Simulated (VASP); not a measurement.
Wanted: the native input for a VASP 6.6.1 run.

| Item | Value |
| --- | --- |
| Task | single point |
| Functional | PBE |
| Potentials or basis | VASP PAW PBE potentials, release 64 (H, Si, C, O) |
| Cutoff | 520 eV |
| k mesh | 2 × 2 × 1 |
| Occupations | fermi-dirac, width 0.02 eV |
| Spin | no spin polarisation |
| Dipole correction | no |
| Further INCAR settings | ALGO = Normal; EDIFF = 1e-06; NBANDS = 70; NELMDL = -8 |

The structure of Si20H8CO lies in POSCAR:

```
Si20H8CO
1.0
    7.6791800000      0.0000000000      0.0000000000
    0.0000000000      7.6791800000      0.0000000000
    0.0000000000      0.0000000000     17.2555000000
H Si C O
8 20 1 1
Direct
    0.4093920184      0.0000000000      0.0579524789
    0.0906079816      0.0000000000      0.0579524789
    0.9093920184      0.0000000000      0.0579524789
    0.5906079816      0.0000000000      0.0579524789
    0.4093920184      0.5000000000      0.0579524789
    0.0906079816      0.5000000000      0.0579524789
    0.9093920184      0.5000000000      0.0579524789
    0.5906079816      0.5000000000      0.0579524789
    0.2500000000      0.0000000000      0.1081105155
    0.7500000000      0.0000000000      0.1081105155
    0.2500000000      0.5000000000      0.1081105155
    0.7500000000      0.5000000000      0.1081105155
    0.2498939991      0.2503505583      0.1833994958
    0.7500325556      0.2503432658      0.1833951494
    0.2499986978      0.7493858719      0.1898953957
    0.7499783831      0.7493849604      0.1898821825
   -0.0000460987      0.2413880128      0.2601761757
    0.4999643191      0.2424959436      0.2598035409
   -0.0000438849      0.7533469719      0.2715942743
    0.5000080738      0.7536998742      0.2715318015
   -0.0001196742      0.0101710078      0.3491425922
    0.5000154964      0.0111733284      0.3482189447
   -0.0001056102      0.4906910634      0.3456788270
    0.4999748671      0.4912989408      0.3457484860
    0.2509748437      0.0615878258      0.4271043435
    0.7489476741      0.0614630729      0.4272539190
    0.2501204556      0.3459810813      0.3846834922
    0.7497368209      0.3458724760      0.3847685086
    0.4965174667      0.7622849054      0.5200993886
    0.4951110665      0.7527769892      0.5859379908
```

These files were run (other wordings do the same):

INCAR

```
  PREC = Accurate
  ENCUT = 520
  EDIFF = 1E-6
  ISMEAR = -1
  SIGMA = 0.02
  LREAL = F
  LASPH = T
  NELM = 120
  ALGO = Normal
  ISIF = 2
  LWAVE = F
  LCHARG = F
  GGA = PE
  NBANDS = 70
  GGA_COMPAT = F
  NELMDL = -8
```

KPOINTS

```
Automatic mesh
0
Gamma
  2 2 1
```

Potentials or basis: VASP PAW PBE potentials, release 64 (H, Si, C, O).

Run with:

```sh
$ cat potpaw_PBE.64/H/POTCAR potpaw_PBE.64/Si/POTCAR potpaw_PBE.64/C/POTCAR potpaw_PBE.64/O/POTCAR > POTCAR
$ mpirun -np 1 vasp_std > vasp.out
```

It gave:

```
Largest force          : 0.870 eV/Å
Band gap on the k mesh : 0.71 eV (least direct gap 0.80 eV)
```

Caveat: there is no dipole correction, which matters where the two faces differ.

Wall time 15 min on 1 thread of Oxide Virtual Turin-like Processor, on a shared host, peak memory 1 GiB.
